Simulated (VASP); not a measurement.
# DyW2 (Pmn2_1) in VASP: notebook, part 2 of 2

VASP 6.6.1. The steps go on from the part before.

**4. Relaxation of cell and atoms, PBE**

This run uses another cell than the first one, of 19.74 Å³/atom.

Contents of INCAR:

```
PREC = Accurate
ENCUT = 500
EDIFF = 1E-7
ISMEAR = 0
SIGMA = 0.1
LREAL = False
LASPH = True
NELM = 200
ALGO = Normal
ISIF = 3
LWAVE = False
LCHARG = False
GGA = PE
IBRION = 2
NSW = 90
EDIFFG = -0.04
GGA_COMPAT = False
NELMIN = 4
LMAXMIX = 6
```

Contents of KPOINTS:

```
Automatic mesh
0
Gamma
  2 6 6
```

Contents of POSCAR:

```
DyW2
1.0
   10.8593308424      0.0000000000      0.0000000000
    0.0000000000      3.3011313377      0.0000000000
    0.0000000000      0.0000000000      3.3046191371
Dy W
2 4
Direct
    0.5000000000      0.7587820939      0.5732115453
    0.0000000000      0.2412179061      0.0732115453
    0.3099657186      0.2531784463      0.0896786850
    0.8099657186      0.7468215537      0.5896786850
    0.6900342814      0.2531784463      0.0896786850
    0.1900342814      0.7468215537      0.5896786850
```

Potentials or basis: VASP PAW PBE potentials, release 64 (Dy_3, W_sv), 4f in core.

Run with:

```sh
$ cat potpaw_PBE.64/Dy_3/POTCAR potpaw_PBE.64/W_sv/POTCAR > POTCAR
$ mpirun -np 1 vasp_std > vasp.out
```

OUTCAR:

```text
PREC = Accurate
   ENCUT = 500
   EDIFF = 1E-7
   ISMEAR = 0
   LREAL = False
   LASPH = True
   NELM = 200
   ISIF = 3
   GGA = PE
   IBRION = 2
   NSW = 90
   EDIFFG = -0.04
   NELMIN = 4

 ion  position               nearest neighbor table
   1  0.500  0.759  0.573-   3 3.08   5 3.08   3 3.10   5 3.10   3 3.14   5 3.14   3 3.16   5 3.16
                             4 3.37   6 3.37
   2  0.000  0.241  0.073-   4 3.08   6 3.08   4 3.10   6 3.10   4 3.14   6 3.14   4 3.16   6 3.16
                             5 3.37   3 3.37
   3  0.310  0.253  0.090-   6 2.66   6 2.66   6 2.69   6 2.69   1 3.08   1 3.10   1 3.14   1 3.16
                             2 3.37
   4  0.810  0.747  0.590-   5 2.66   5 2.66   5 2.69   5 2.69   2 3.08   2 3.10   2 3.14   2 3.16
                             1 3.37
   5  0.690  0.253  0.090-   4 2.66   4 2.66   4 2.69   4 2.69   1 3.08   1 3.10   1 3.14   1 3.16
                             2 3.37
   6  0.190  0.747  0.590-   3 2.66   3 2.66   3 2.69   3 2.69   2 3.08   2 3.10   2 3.14   2 3.16
                             1 3.37

  LATTYP: Found a simple orthorhombic cell.
 ALAT       =     3.3011313377
 B/A-ratio  =     1.0010565467
 C/A-ratio  =     3.2895785510

  Lattice vectors:

 A1 = (   0.0000000000,   3.3011313377,   0.0000000000)
 A2 = (   0.0000000000,   0.0000000000,   3.3046191371)
 A3 = (  10.8593308424,   0.0000000000,   0.0000000000)

Analysis of symmetry for initial positions (statically):
=====================================================================
 Subroutine PRICEL returns:
 Original cell was already a primitive cell.

 Routine SETGRP: Setting up the symmetry group for a
 simple orthorhombic supercell.

 Subroutine GETGRP returns: Found  4 space group operations
 (whereof  2 operations were pure point group operations)
 out of a pool of  8 trial point group operations.

The static configuration has the point symmetry C_1h.
 The point group associated with its full space group is C_2v.

Analysis of symmetry for dynamics (positions and initial velocities):
=====================================================================
 Subroutine PRICEL returns:
 Original cell was already a primitive cell.

 Routine SETGRP: Setting up the symmetry group for a
 simple orthorhombic supercell.

 Subroutine GETGRP returns: Found  4 space group operations
 (whereof  2 operations were pure point group operations)
 out of a pool of  8 trial point group operations.

The dynamic configuration has the point symmetry C_1h.
 The point group associated with its full space group is C_2v.

 Subroutine INISYM returns: Found  4 space group operations
 (whereof  2 operations are pure point group operations),
 and found     1 'primitive' translations

----------------------------------------------------------------------------------------

                                     Primitive cell

  volume of cell :     118.4642

  direct lattice vectors                    reciprocal lattice vectors
    10.859330842  0.000000000  0.000000000     0.092086705  0.000000000  0.000000000
     0.000000000  3.301131338  0.000000000     0.000000000  0.302926451  0.000000000
     0.000000000  0.000000000  3.304619137     0.000000000  0.000000000  0.302606733
[... 72 lines left out ...]
  0.500000  0.500000  0.333333      2.000000
 [... further k-points ...]
   k-points           NKPTS =     32   k-points in BZ     NKDIM =     32   number of bands    NBANDS=     44
   number of dos      NEDOS =    301   number of ions     NIONS =      6
   total plane-waves  NPLWV =  46080
   dimension x,y,z NGX =    80 NGY =   24 NGZ =   24
   dimension x,y,z NGXF=   160 NGYF=   48 NGZF=   48
   ions per type =               2   4
   NGX,Y,Z   is equivalent  to a cutoff of  12.25, 12.09, 12.07 a.u.
   NGXF,Y,Z  is equivalent  to a cutoff of  24.49, 24.17, 24.15 a.u.
 SYSTEM =  unknown system
   PREC   = accura    normal or accurate (medium, high low for compatibility)
   ISTART =      0    job   : 0-new  1-cont  2-samecut
   ICHARG =      2    charge: 1-file 2-atom 10-const
   ISPIN  =      1    spin polarized calculation?
   LNONCOLLINEAR =      F non collinear calculations
   LSORBIT =      F    spin-orbit coupling
   LASPH  =      T    aspherical Exc in radial PAW
   ENCUT  =  500.0 eV  36.75 Ry    6.06 a.u.  19.80  6.02  6.03*2*pi/ulx,y,z
   NELM   =    200;   NELMIN=  4; NELMDL= -5     # of ELM steps
   EDIFF  = 0.1E-06   stopping-criterion for ELM
   LREAL  =      F    real-space projection
   EDIFFG = -.4E-01   stopping-criterion for IOM
   NSW    =     90    number of steps for IOM
   IBRION =      2    ionic relax: 0-MD 1-quasi-New 2-CG
   NFREE  =      1    steps in history (QN), initial steepest desc. (CG)
   ISIF   =      3    stress and relaxation
   ISYM   =      2    0-nonsym 1-usesym 2-fastsym
   POTIM  = 0.5000    time-step for ionic-motion
   TEBEG  =    0.0;   TEEND  =   0.0 temperature during run
   PSTRESS=    0.0 pullay stress
   NELECT =      74.0000    total number of electrons
   NUPDOWN=      -1.0000    fix difference up-down
   EMIN   =  10.00;   EMAX   =-10.00  energy-range for DOS
   EFERMI =   0.00;   METHOD = LEGACY
   ISMEAR =     0;   SIGMA  =   0.10  broadening in eV -4-tet -1-fermi 0-gaus
   EFERMI_NEDOS =   21; number of points for ismear=-14 and -15
   IALGO  =     38    algorithm
   IMIX   =      4    mixing-type and parameters
     AMIX     =   0.40;   BMIX     =  1.00
     AMIX_MAG =   1.60;   BMIX_MAG =  1.00
  volume/ion in A,a.u.               =      19.74       133.24
  Fermi-wavevector in a.u.,A,eV,Ry     =   1.399447  2.644570 26.646338  1.958451
  Thomas-Fermi vector in A             =   2.522505
   LORBIT       =      0    0 simple, 1 ext, 2 COOP (PROOUT), +10 PAW based schemes
   GGA     = PE    functional components
   LHFCALC =     F    Hartree Fock is set to
   AEXX    =    0.0000 exact exchange contribution
   IVDW    =     0    specifies the selected vdW correction
   LEPSILON=     F    determine dielectric tensor
   LRPA    =     F    only Hartree local field effects (RPA)
 conjugate gradient relaxation of ions
 non-spin polarized calculation
 Gauss-broadening in eV      SIGMA  =   0.10
  energy-cutoff  :      500.00
  volume of cell :      118.46
 maximum number of plane-waves:      3040
 NGX is ok and might be reduce to    80
   NGX = 39   NGY = 13   NGZ = 13

--------------------------------------- Ionic step        1  -------------------------------------------

 number of electron      74.0000001 magnetization

 Free energy of the ion-electron system (eV)
  ---------------------------------------------------
  ext. energy  EPLUGINS =         0.00000000
  ---------------------------------------------------
  free energy    TOTEN  =       -58.74744621 eV

  energy without entropy =      -58.71241317  energy(sigma->0) =      -58.72992969

------------------------ aborting loop because EDIFF is reached ----------------------------------------

  FORCE on cell =-STRESS in cart. coord.  units (eV):
  Direction    XX          YY          ZZ          XY          YZ          ZX
  --------------------------------------------------------------------------------------
  -------------------------------------------------------------------------------------
  Total       -0.0447511     -0.2373194     -0.3902958      0.0000000      0.0000000      0.0000000
  in kB       -0.6052388     -3.2096414     -5.2785807      0.0000000      0.0000000      0.0000000
  external PRESSURE =      -3.0311537 kB  Pullay stress =       0.0000000 kB
[... 267 lines left out ...]
--------------------------------------- Ionic step        8  -------------------------------------------

 number of electron      74.0000015 magnetization

 Free energy of the ion-electron system (eV)
  ---------------------------------------------------
  ext. energy  EPLUGINS =         0.00000000
  ---------------------------------------------------
  free energy    TOTEN  =       -58.76233871 eV

  energy without entropy =      -58.72673133  energy(sigma->0) =      -58.74453502

 E-fermi :   7.4929     XC(G=0): -12.2080

 val. band max:        7.4884820268   @ k =   0.0000   0.0000   0.0000
 cond. band min:       7.4976995149   @ k =   0.0000   0.0000   0.0000
 fundamental gap:      0.0092174880
 Fermi energy:         7.4929121106

 k-point     1 :       0.0000    0.0000    0.0000
  band No.  band energies     occupation
      1     -66.1042      2.00000
      2     -66.1042      2.00000
      3     -65.9443      2.00000
      4     -65.9442      2.00000
      5     -30.5245      2.00000
      6     -30.5235      2.00000
[... 1117 lines left out ...]
     43      10.4193      0.00000
     44      10.4193      0.00000

 [... further k-points ...]

------------------------ aborting loop because EDIFF is reached ----------------------------------------

  FORCE on cell =-STRESS in cart. coord.  units (eV):
  Direction    XX          YY          ZZ          XY          YZ          ZX
  --------------------------------------------------------------------------------------
  -------------------------------------------------------------------------------------
  Total        0.0248949     -0.0346956      0.0163433      0.0000000      0.0000000      0.0000000
  in kB        0.3370715     -0.4697709      0.2212849      0.0000000      0.0000000      0.0000000
  external PRESSURE =       0.0295285 kB  Pullay stress =       0.0000000 kB
[... 21 lines left out ...]
  FREE ENERGIE OF THE ION-ELECTRON SYSTEM (eV)
  ---------------------------------------------------
  free  energy   TOTEN  =       -58.7623387118 eV

  energy  without entropy=      -58.7267313302  energy(sigma->0) =      -58.74453502

 reached required accuracy - stopping structural energy minimisation
```

Run time: 8 min. Hardware: 1 thread of Intel Xeon Platinum 8488C (Sapphire Rapids), shared host; peak memory 0.3 GiB.

What came out:

```yaml
Free_energy: -58.7623 eV
Relaxed_volume: 19.72 Å³/atom
Relaxed_cell: a = 10.871 Å, b = 3.301 Å, c = 3.298 Å, α = 90.00°, β = 90.00°, γ = 90.00°
Space_group_after_relaxing_to_0.1_Å: I4/mmm (No. 139)
Energy_gained_by_relaxing: 2.5 meV/atom
Ionic_steps: 8
Pressure_after_relaxing: 0.0 GPa
Largest_force_after_relaxing: 0.039 eV/Å
Band_gap_on_the_k_mesh: zero (bands 37 and 38 overlap by 1.92 eV)
```

Forces on the atoms (eV/Å):
```
Dy   0.000 -0.037 -0.011
Dy   0.000  0.037 -0.011
W    0.020 -0.007  0.006
W    0.020  0.007  0.006
W   -0.020 -0.007  0.006
W   -0.020  0.007  0.006
```

The path:
| step | energy change (eV) | largest force (eV/Å) | pressure (GPa) | volume (Å³) |
| --- | --- | --- | --- | --- |
| 1 | 0.0000 | 0.2405 | -0.30 | 118.46 |
| 2 | -0.0065 | 0.1696 | 0.76 | 117.82 |
| 3 | -0.0067 | 0.1543 | 1.00 | 117.68 |
| 4 | -0.0103 | 0.1190 | 0.70 | 117.90 |
| 5 | -0.0140 | 0.0540 | -0.06 | 118.44 |
| 6 | -0.0140 | 0.0535 | -0.08 | 118.45 |
| 7 | -0.0144 | 0.0489 | -0.06 | 118.42 |
| 8 | -0.0149 | 0.0385 | 0.00 | 118.33 |

Final structure:
```
Dy W
1.0
    10.87072    0.00000    0.00000
     0.00000    3.30062    0.00000
     0.00000    0.00000    3.29795
Dy W
2 4
Direct
  0.50000 0.75504 0.58473
  0.00000 0.24496 0.08473
  0.30975 0.25145 0.08392
  0.80975 0.74855 0.58392
  0.69025 0.25145 0.08392
  0.19025 0.74855 0.58392
```

Levels at points of the mesh, in eV from the Fermi level:
```csv
k point,band 34,band 35,band 36,band 37,band 38,band 39
"(0.00, 0.00, 0.00)",-0.09,-0.08,0.00,0.00,0.54,0.54
"(0.50, 0.00, 0.00)",-0.49,-0.06,-0.06,-0.05,-0.05,0.92
"(0.00, 0.50, 0.00)",-1.34,-0.81,-0.79,1.12,1.17,1.19
"(0.50, 0.50, 0.00)",-1.67,-0.24,-0.24,0.72,0.72,0.97
"(0.00, 0.00, 0.50)",-1.35,-0.79,-0.79,1.15,1.15,1.23
"(0.50, 0.00, 0.50)",-1.68,-0.23,-0.23,0.73,0.73,0.97
"(0.00, 0.50, 0.50)",-1.72,-0.60,-0.60,-0.20,-0.20,1.97
"(0.50, 0.50, 0.50)",-1.44,-1.43,-1.43,1.07,1.07,1.07
```

Caveat: spin-orbit coupling is left out, which moves the levels of the heavy elements; the 4f electrons are frozen in the core, so they carry no moment and show no levels. Spin polarisation is off, so any magnetic state and its effect on volume and gap are missing.

**5. Summary**

```csv
task,cell,gap on the mesh (eV),pressure (GPa),largest force (eV/Å)
single point,"a = 10.859, b = 3.298, c = 3.294 Å, 6 atoms, atomic positions A",none,0.4,0.04
single point,"a = 10.859, b = 3.301, c = 3.305 Å, 6 atoms, atomic positions B",none,-0.3,0.24
relaxation of cell and atoms,"relaxed from a = 10.859, b = 3.301, c = 3.305 Å, 6 atoms, atomic positions B",none,0.0,0.04
```

Alike in all rows: level PBE; potentials or basis VASP PAW PBE potentials, release 64 (Dy_3, W_sv), 4f in core; no spin polarisation; k mesh 2 × 6 × 6; cutoff (eV) 500; smearing gaussian 0.1 eV.

Caveats: spin-orbit coupling is left out, which moves the levels of the heavy elements; the 4f electrons are frozen in the core, so they carry no moment and show no levels.

Total energies depend on the potentials used, so only differences within one code and one set of settings carry meaning.
